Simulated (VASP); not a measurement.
# DyMgF in VASP: notebook

Runs on DyMgF. Level: PBE. Tasks: single point, relaxation of cell and atoms.

All numbers are computed with VASP 6.6.1; they aren't measurements. Logs are shortened: lines on timing, memory, paths and dates and some standing lists are left out, and cuts for length are marked.

### 1 The cell of the first run

Symmetry: Cmmm, No. 65, orthorhombic system. The conventional cell has a = 5.573 Å, b = 10.417 Å, c = 6.389 Å, α = 90.00°, β = 90.00°, γ = 90.00°. Within 3.2 Å of Dy (site symmetry mm2) lie 2 F at 2.41 Å and 1 Dy at 2.98 Å. Mg (site symmetry m2m) has 1 F at 1.96 Å and 1 Mg at 2.70 Å within 2.7 Å. Within 2.6 Å of F (site symmetry m2m) lie 1 Mg at 1.96 Å and 2 Dy at 2.41 Å.

The cell was generated, and may not be a known phase.

### 2 Single point, PBE

File INCAR:

```
SYSTEM = DyMgF
  ALGO = Normal
  EDIFF = 1E-6
  ENCUT = 600
  GGA = PE
  GGA_COMPAT = .False.
  ISIF = 2
  ISMEAR = 0
  LASPH = .True.
  LCHARG = .False.
  LMAXMIX = 6
  LREAL = .False.
  LWAVE = .False.
  NBANDS = 27
  NELM = 200
  PREC = Accurate
  SIGMA = 0.2
```

File KPOINTS:

```
k-points
0
Gamma
  4 4 3
  0 0 0
```

File POSCAR:

```
DyMgF
1.0
    2.7863706171     -5.2087321699      0.0000000000
    2.7863706171      5.2087321699      0.0000000000
    0.0000000000      0.0000000000      6.3894328211
Dy Mg F
2 2 2
Direct
    0.5000000000      0.5000000000      0.2333900733
    0.5000000000      0.5000000000      0.7666099267
    0.1295103940      0.8704896060      0.0000000000
    0.8704896060      0.1295103940      0.0000000000
    0.6819164765      0.3180835235      0.0000000000
    0.3180835235      0.6819164765      0.0000000000
```

Potentials or basis: VASP PAW PBE potentials, release 64 (Dy_3, Mg, F), 4f in core.

Started as:

```sh
$ cat potpaw_PBE.64/Dy_3/POTCAR potpaw_PBE.64/Mg/POTCAR potpaw_PBE.64/F/POTCAR > POTCAR
$ mpirun -np 1 vasp_std > vasp.out
```

OUTCAR:

```text
SYSTEM = DyMgF
   EDIFF = 1E-6
   ENCUT = 600
   GGA = PE
   ISIF = 2
   ISMEAR = 0
   LASPH = .True.
   LREAL = .False.
   NELM = 200
   PREC = Accurate

 ion  position               nearest neighbor table
   1  0.500  0.500  0.233-   5 2.41   6 2.41   2 2.98   2 3.41   3 3.44   4 3.44   3 3.44   4 3.44

   2  0.500  0.500  0.767-   5 2.41   6 2.41   1 2.98   1 3.41   3 3.44   4 3.44   3 3.44   4 3.44

   3  0.130  0.870  0.000-   6 1.96   4 2.70   1 3.44   2 3.44   1 3.44   2 3.44
   4  0.870  0.130  0.000-   5 1.96   3 2.70   1 3.44   2 3.44   1 3.44   2 3.44
   5  0.682  0.318  0.000-   4 1.96   2 2.41   1 2.41
   6  0.318  0.682  0.000-   3 1.96   2 2.41   1 2.41

  LATTYP: Found a base centered orthorhombic cell.
 ALAT       =     5.5727412342
 B/A-ratio  =     1.8693608589
 C/A-ratio  =     1.1465511411

  Lattice vectors:

 A1 = (   2.7863706171,  -5.2087321699,   0.0000000000)
 A2 = (   2.7863706171,   5.2087321699,   0.0000000000)
 A3 = (   0.0000000000,   0.0000000000,   6.3894328211)

Analysis of symmetry for initial positions (statically):
=====================================================================
 Subroutine PRICEL returns:
 Original cell was already a primitive cell.

 Routine SETGRP: Setting up the symmetry group for a
 base centered orthorhombic supercell.

 Subroutine GETGRP returns: Found  8 space group operations
 (whereof  8 operations were pure point group operations)
 out of a pool of  8 trial point group operations.

The static configuration has the point symmetry D_2h.

Analysis of symmetry for dynamics (positions and initial velocities):
=====================================================================
 Subroutine PRICEL returns:
 Original cell was already a primitive cell.

 Routine SETGRP: Setting up the symmetry group for a
 base centered orthorhombic supercell.

 Subroutine GETGRP returns: Found  8 space group operations
 (whereof  8 operations were pure point group operations)
 out of a pool of  8 trial point group operations.

The dynamic configuration has the point symmetry D_2h.

 Subroutine INISYM returns: Found  8 space group operations
 (whereof  8 operations are pure point group operations),
 and found     1 'primitive' translations

----------------------------------------------------------------------------------------

                                     Primitive cell

  volume of cell :     185.4655

  direct lattice vectors                    reciprocal lattice vectors
     2.786370617 -5.208732170  0.000000000     0.179444901 -0.095992649  0.000000000
     2.786370617  5.208732170  0.000000000     0.179444901  0.095992649  0.000000000
     0.000000000  0.000000000  6.389432821     0.000000000  0.000000000  0.156508414

  length of vectors
     5.907178009  5.907178009  6.389432821     0.203506907  0.203506907  0.156508414

  position of ions in fractional coordinates (direct lattice)
     0.500000000  0.500000000  0.233390073
     0.500000000  0.500000000  0.766609927
     0.129510394  0.870489606  0.000000000
     0.870489606  0.129510394  0.000000000
     0.681916476  0.318083524  0.000000000
     0.318083524  0.681916476  0.000000000

  ion indices of the primitive-cell ions
   primitive index   ion index
                 1           1
                 2           2
                 3           3
                 4           4
                 5           5
                 6           6

----------------------------------------------------------------------------------------

 KPOINTS: k-points

Automatic generation of k-mesh.
 Grid dimensions read from file:
 generate k-points for:    4    4    3

 Generating k-lattice:

  Cartesian coordinates                     Fractional coordinates (reciprocal lattice)
     0.044861225 -0.023998162  0.000000000     0.250000000  0.000000000  0.000000000
     0.044861225  0.023998162  0.000000000     0.000000000  0.250000000  0.000000000
     0.000000000  0.000000000  0.052169471     0.000000000  0.000000000  0.333333333

  Length of vectors
     0.050876727  0.050876727  0.052169471

  Shift w.r.t. Gamma in fractional coordinates (k-lattice)
     0.000000000  0.000000000  0.000000000

 Subroutine IBZKPT returns following result:
 ===========================================

 Found     14 irreducible k-points:

 Following reciprocal coordinates:
            Coordinates               Weight
  0.000000  0.000000  0.000000      1.000000
  0.250000  0.000000  0.000000      4.000000
  0.500000  0.000000  0.000000      2.000000
  0.250000  0.250000  0.000000      2.000000
  0.500000  0.250000  0.000000      4.000000
 -0.250000  0.250000  0.000000      2.000000
  0.500000  0.500000  0.000000      1.000000
  0.000000  0.000000  0.333333      2.000000
  0.250000  0.000000  0.333333      8.000000
  0.500000  0.000000  0.333333      4.000000
  0.250000  0.250000  0.333333      4.000000
  0.500000  0.250000  0.333333      8.000000
 -0.250000  0.250000  0.333333      4.000000
  0.500000  0.500000  0.333333      2.000000
   k-points           NKPTS =     14   k-points in BZ     NKDIM =     14   number of bands    NBANDS=     27
   number of dos      NEDOS =    301   number of ions     NIONS =      6
   total plane-waves  NPLWV = 124416
   dimension x,y,z NGX =    48 NGY =   48 NGZ =   54
   dimension x,y,z NGXF=    96 NGYF=   96 NGZF=  108
   ions per type =               2   2   2
   NGX,Y,Z   is equivalent  to a cutoff of  13.51, 13.51, 14.05 a.u.
   NGXF,Y,Z  is equivalent  to a cutoff of  27.02, 27.02, 28.10 a.u.
 SYSTEM =  DyMgF
   PREC   = accura    normal or accurate (medium, high low for compatibility)
   ISTART =      0    job   : 0-new  1-cont  2-samecut
   ICHARG =      2    charge: 1-file 2-atom 10-const
   ISPIN  =      1    spin polarized calculation?
   LNONCOLLINEAR =      F non collinear calculations
   LSORBIT =      F    spin-orbit coupling
   LASPH  =      T    aspherical Exc in radial PAW
   ENCUT  =  600.0 eV  44.10 Ry    6.64 a.u.  11.80 11.80 12.76*2*pi/ulx,y,z
   NELM   =    200;   NELMIN=  2; NELMDL= -5     # of ELM steps
   EDIFF  = 0.1E-05   stopping-criterion for ELM
   LREAL  =      F    real-space projection
[... 7 lines left out ...]
   TEBEG  =    0.0;   TEEND  =   0.0 temperature during run
   PSTRESS=    0.0 pullay stress
   NELECT =      36.0000    total number of electrons
   NUPDOWN=      -1.0000    fix difference up-down
   EMIN   =  10.00;   EMAX   =-10.00  energy-range for DOS
   EFERMI =   0.00;   METHOD = LEGACY
   ISMEAR =     0;   SIGMA  =   0.20  broadening in eV -4-tet -1-fermi 0-gaus
   EFERMI_NEDOS =   21; number of points for ismear=-14 and -15
   IALGO  =     38    algorithm
   IMIX   =      4    mixing-type and parameters
     AMIX     =   0.40;   BMIX     =  1.00
     AMIX_MAG =   1.60;   BMIX_MAG =  1.00
  volume/ion in A,a.u.               =      30.91       208.60
  Fermi-wavevector in a.u.,A,eV,Ry     =   0.947883  1.791239 12.224584  0.898482
  Thomas-Fermi vector in A             =   2.076018
   LORBIT       =      0    0 simple, 1 ext, 2 COOP (PROOUT), +10 PAW based schemes
   GGA     = PE    functional components
   LHFCALC =     F    Hartree Fock is set to
   AEXX    =    0.0000 exact exchange contribution
   IVDW    =     0    specifies the selected vdW correction
   LEPSILON=     F    determine dielectric tensor
   LRPA    =     F    only Hartree local field effects (RPA)
 non-spin polarized calculation
 Gauss-broadening in eV      SIGMA  =   0.20
  energy-cutoff  :      600.00
  volume of cell :      185.47
 maximum number of plane-waves:      6221
   NGX = 23   NGY = 23   NGZ = 25

 number of electron      36.0000009 magnetization

 Free energy of the ion-electron system (eV)
  ---------------------------------------------------
  ext. energy  EPLUGINS =         0.00000000
  ---------------------------------------------------
  free energy    TOTEN  =       -21.40462517 eV

  energy without entropy =      -21.25990211  energy(sigma->0) =      -21.33226364

 E-fermi :   1.4056     XC(G=0):  -7.6299

 val. band max:        1.3638602120   @ k =   0.2500   0.0000   0.0000
 cond. band min:       1.4270713018   @ k =   0.2500   0.0000   0.0000
 fundamental gap:      0.0632110898
 Fermi energy:         1.4056347388

 k-point     1 :       0.0000    0.0000    0.0000
  band No.  band energies     occupation
      1     -24.9656      2.00000
      2     -24.9518      2.00000
      3     -23.1481      2.00000
      4     -23.1147      2.00000
      5     -22.9319      2.00000
      6     -22.8107      2.00000
[... 19 lines left out ...]
     26       4.1365      0.00000
     27       5.5266      0.00000

 k-point     2 :       0.2500    0.0000    0.0000
  band No.  band energies     occupation
      1     -24.9929      2.00000
      2     -24.9240      2.00000
      3     -23.1483      2.00000
      4     -23.1101      2.00000
      5     -22.9332      2.00000
      6     -22.8153      2.00000
[... 19 lines left out ...]
     26       4.5175      0.00000
     27       4.9406      0.00000

 k-point     3 :       0.5000    0.0000    0.0000
  band No.  band energies     occupation
      1     -25.0065      2.00000
      2     -24.9100      2.00000
      3     -23.1486      2.00000
      4     -23.1054      2.00000
      5     -22.9346      2.00000
      6     -22.8199      2.00000
[... 19 lines left out ...]
     26       4.5096      0.00000
     27       4.8806      0.00000

 k-point     4 :       0.2500    0.2500    0.0000
  band No.  band energies     occupation
      1     -25.0064      2.00000
      2     -24.9101      2.00000
      3     -23.1486      2.00000
      4     -23.1055      2.00000
      5     -22.9345      2.00000
      6     -22.8199      2.00000
[... 19 lines left out ...]
     26       4.5216      0.00000
     27       5.0626      0.00000
[... 216 lines left out ...]
      4     -22.9784      2.00000
      5     -22.9157      2.00000
      6     -22.8242      2.00000
[... 19 lines left out ...]
     26       4.2089      0.00000
     27       4.4381      0.00000

 k-point    13 :      -0.2500    0.2500    0.3333
  band No.  band energies     occupation
      1     -25.0179      2.00000
      2     -24.8758      2.00000
      3     -23.1680      2.00000
      4     -22.9825      2.00000
      5     -22.9145      2.00000
      6     -22.8234      2.00000
[... 19 lines left out ...]
     26       4.5814      0.00000
     27       4.7919      0.00000

 k-point    14 :       0.5000    0.5000    0.3333
  band No.  band energies     occupation
      1     -25.0455      2.00000
      2     -24.8471      2.00000
      3     -23.1686      2.00000
      4     -22.9742      2.00000
      5     -22.9147      2.00000
      6     -22.8235      2.00000
[... 19 lines left out ...]
     26       4.2915      0.00000
     27       4.5423      0.00000

------------------------ aborting loop because EDIFF is reached ----------------------------------------

  FORCE on cell =-STRESS in cart. coord.  units (eV):
  Direction    XX          YY          ZZ          XY          YZ          ZX
  --------------------------------------------------------------------------------------
  -------------------------------------------------------------------------------------
  Total        0.0677462     -0.0182534      0.0605579      0.0000000      0.0000000      0.0000000
  in kB        0.5852381     -0.1576849      0.5231403      0.0000000      0.0000000      0.0000000
  external PRESSURE =       0.3168978 kB  Pullay stress =       0.0000000 kB

 VOLUME and BASIS-vectors are now :
 -----------------------------------------------------------------------------
  energy-cutoff  :      600.00
  volume of cell :      185.47
      direct lattice vectors                 reciprocal lattice vectors
     2.786370617 -5.208732170  0.000000000     0.179444901 -0.095992649  0.000000000
     2.786370617  5.208732170  0.000000000     0.179444901  0.095992649  0.000000000
     0.000000000  0.000000000  6.389432821     0.000000000  0.000000000  0.156508414

 POSITION                                       TOTAL-FORCE (eV/Angst)
 -----------------------------------------------------------------------------------
      2.78637      0.00000      1.49123         0.000000      0.000000      0.022536
      2.78637      0.00000      4.89820        -0.000000      0.000000     -0.022536
      2.78637      3.85956      0.00000         0.000000     -0.002131      0.000000
      2.78637     -3.85956      0.00000         0.000000      0.002131      0.000000
      2.78637     -1.89511      0.00000         0.000000     -0.002454     -0.000000
      2.78637      1.89511      0.00000         0.000000      0.002454      0.000000
 -----------------------------------------------------------------------------------
    total drift:                               -0.000000     -0.000000     -0.000000

  FREE ENERGIE OF THE ION-ELECTRON SYSTEM (eV)
  ---------------------------------------------------
  free  energy   TOTEN  =       -21.4046251650 eV

  energy  without entropy=      -21.2599021114  energy(sigma->0) =      -21.33226364
```

Wall time 85 s (1 thread of Intel Xeon Platinum 8488C (Sapphire Rapids), shared host); peak memory 0.39 GiB.

Results:

| Property | Result |
| --- | --- |
| Free energy | -21.4046 eV |
| Pressure | 0.0 GPa |
| Largest force | 0.023 eV/Å |
| Band gap on the k mesh | zero (bands 18 and 19 overlap by 0.52 eV) |

Forces in eV/Å, atoms in the order of the input:
```
Dy   0.000  0.000  0.023
Dy   0.000  0.000 -0.023
Mg   0.000 -0.002  0.000
Mg   0.000  0.002  0.000
F    0.000 -0.002  0.000
F    0.000  0.002  0.000
```

Levels at points of the mesh, in eV from the Fermi level:
| k point | band 16 | band 17 | band 18 | band 19 | band 20 | band 21 |
| --- | --- | --- | --- | --- | --- | --- |
| (0.00, 0.00, 0.00) | -0.93 | -0.49 | -0.46 | -0.14 | 0.97 | 1.11 |
| (0.50, 0.00, 0.00) | -2.00 | -0.41 | -0.34 | 0.08 | 0.90 | 1.06 |
| (0.50, 0.50, 0.00) | -1.07 | -0.93 | -0.40 | -0.21 | 0.58 | 1.21 |

Caveat: spin-orbit coupling is left out, which moves the levels of the heavy elements; the 4f electrons are frozen in the core, so they carry no moment and show no levels; the run has no spin polarisation.

### 3 Relaxation of cell and atoms, PBE

File INCAR:

```
SYSTEM = DyMgF
PREC = Accurate
ENCUT = 600
EDIFF = 1E-7
ISMEAR = 0
SIGMA = 0.2
LREAL = .FALSE.
LASPH = .TRUE.
NELM = 200
ALGO = Normal
ISIF = 3
LWAVE = .FALSE.
LCHARG = .FALSE.
GGA = PE
IBRION = 2
NSW = 36
EDIFFG = -0.08
GGA_COMPAT = .FALSE.
NELMIN = 4
LMAXMIX = 6
```

File KPOINTS:

```
regular mesh
0
G
  7 7 3
  0 0 0
```

File POSCAR:

```
DyMgF
1.0
    2.0104654900     -2.1387355500      0.0000000000
    2.0104654900      2.1387355500      0.0000000000
   -0.1806293000      0.0000000000      6.1953650600
Dy Mg F
1 1 1
Direct
    0.0000000000      0.0000000000      0.0000000000
    0.5000000000      0.5000000000      0.5000000000
    0.0000000000      0.0000000000      0.5000000000
```

Potentials or basis: VASP PAW PBE potentials, release 64 (Dy_3, Mg, F), 4f in core.

Started as:

```sh
$ cat potpaw_PBE.64/Dy_3/POTCAR potpaw_PBE.64/Mg/POTCAR potpaw_PBE.64/F/POTCAR > POTCAR
$ mpirun -np 1 vasp_std > vasp.out
```

It took 2.9 min on 1 thread of Intel Xeon Platinum 8488C (Sapphire Rapids), shared host; peak memory 0.22 GiB.

It converged, with:

```
Free energy                           : -11.9599 eV
Relaxed volume                        : 19.18 Å³/atom
Relaxed cell                          : a = 3.343 Å, b = 3.343 Å, c = 5.155 Å, α = 89.77°, β = 89.77°, γ = 92.57°
Space group after relaxing (to 0.1 Å) : Cmmm (No. 65)
Energy gained by relaxing             : 192.5 meV/atom
Ionic steps                           : 10
Pressure after relaxing               : 0.3 GPa
Band gap on the k mesh                : zero (bands 9 and 10 overlap by 0.67 eV)
```

Stress tensor (GPa, compression positive):
```
 0.22  0.00 -0.29
 0.00  0.37  0.00
-0.29  0.00  0.29
```

Step by step:
| step | energy change (eV) | largest force (eV/Å) | pressure (GPa) | volume (Å³) |
| --- | --- | --- | --- | --- |
| 1 | 0.0000 | 0.0000 | 9.11 | 53.28 |
| 2 | -0.3944 | 0.0000 | -1.71 | 61.27 |
| 3 | -0.3958 | 0.0000 | -2.25 | 61.88 |
| 4 | -0.4653 | 0.0000 | -1.62 | 60.12 |
| 5 | -0.5409 | 0.0000 | 0.19 | 57.21 |
| 6 | -0.3658 | 0.0000 | 9.41 | 51.12 |
| 7 | -0.5507 | 0.0000 | 0.96 | 56.33 |
| 8 | -0.5526 | 0.0000 | 1.71 | 55.61 |
| 9 | -0.5738 | 0.0000 | 0.69 | 56.88 |
| 10 | -0.5775 | 0.0000 | 0.29 | 57.55 |

Final structure:
```xyz
3
Lattice="2.3099 -2.4161 0.0434 2.3099 2.4161 0.0434 -0.0675 0.0000 5.1549" Properties=species:S:1:pos:R:3 pbc="T T T"
Dy    0.0000    0.0000    0.0000
Mg    2.2761    0.0000    2.6208
F     4.5860    0.0000    2.6642
```

Levels at points of the mesh, in eV from the Fermi level:
| k point | band 5 | band 6 | band 7 | band 8 | band 9 | band 10 | band 11 | band 12 | band 13 |
| --- | --- | --- | --- | --- | --- | --- | --- | --- | --- |
| (0.00, 0.00, 0.00) | -7.39 | -7.21 | -7.06 | -4.76 | -0.34 | 0.15 | 1.33 | 3.48 | 3.65 |

Caveat: a cell axis changed by over 15 % at a fixed basis, so the end point is rough; spin-orbit coupling is left out, which moves the levels of the heavy elements; the 4f electrons are frozen in the core, so they carry no moment and show no levels; the run has no spin polarisation. Spin polarisation is off, so any magnetic state and its effect on volume and gap are missing.

The gap in the log of VASP goes by the Fermi energy; the results here count the filled bands.